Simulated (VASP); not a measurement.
Write the native input for VASP 6.6.1 that does the following.

```yaml
Task: electric field gradients
Functional: PBE
Potentials_or_basis: VASP PAW PBE potentials, release 64 (Fe)
Cutoff: 520 eV
k_mesh: 18 × 18 × 18
Occupations: fermi-dirac, width 0.05 eV
Spin: collinear spin, ferromagnetic start
Starting_moments: "[3.0] μB"
Dipole_correction: no
Further_INCAR_settings: ALGO = Normal; EDIFF = 1e-08; NBANDS = 14
```

The structure of Fe lies in POSCAR:

```
Fe
1.0
    0.0000000000      1.7413206381      1.7413206381
    1.7413206381      0.0000000000      1.7413206381
    1.7413206381      1.7413206381      0.0000000000
Fe
1
Direct
    0.0000000000      0.0000000000      0.0000000000
```

One way to write it, as run:

INCAR

```
PREC = Accurate
ENCUT = 520
EDIFF = 1E-8
ISMEAR = -1
SIGMA = 0.05
LREAL = False
LASPH = True
NELM = 150
ALGO = Normal
ISIF = 2
LWAVE = False
LCHARG = False
ISPIN = 2
MAGMOM = 3
LORBIT = 11
LMAXMIX = 4
GGA = PE
LEFG = True
NBANDS = 14
```

KPOINTS

```
Automatic mesh
0
Gamma
  18 18 18
```

Potentials or basis: VASP PAW PBE potentials, release 64 (Fe).

The run is started by

```bash
$ cat potpaw_PBE.64/Fe/POTCAR > POTCAR
$ mpirun -np 1 vasp_std > vasp.out
```

It gave:

- Pressure: -0.2 GPa
- Net moment: 1.05 μB per cell
- Site moments: Fe +1.03 μB
- Valence electrons inside the program's atomic spheres: Fe 7.42

Caveat: without QUAD_EFG the Cq values of the log hold for a quadrupole moment of 1 mb, not for the nuclei.

It took 50 s on 1 thread of Intel(R) Xeon(R) Platinum 8124M CPU @ 3.00GHz (Skylake/Cascade Lake), on a shared host, peak memory 0.16 GiB.
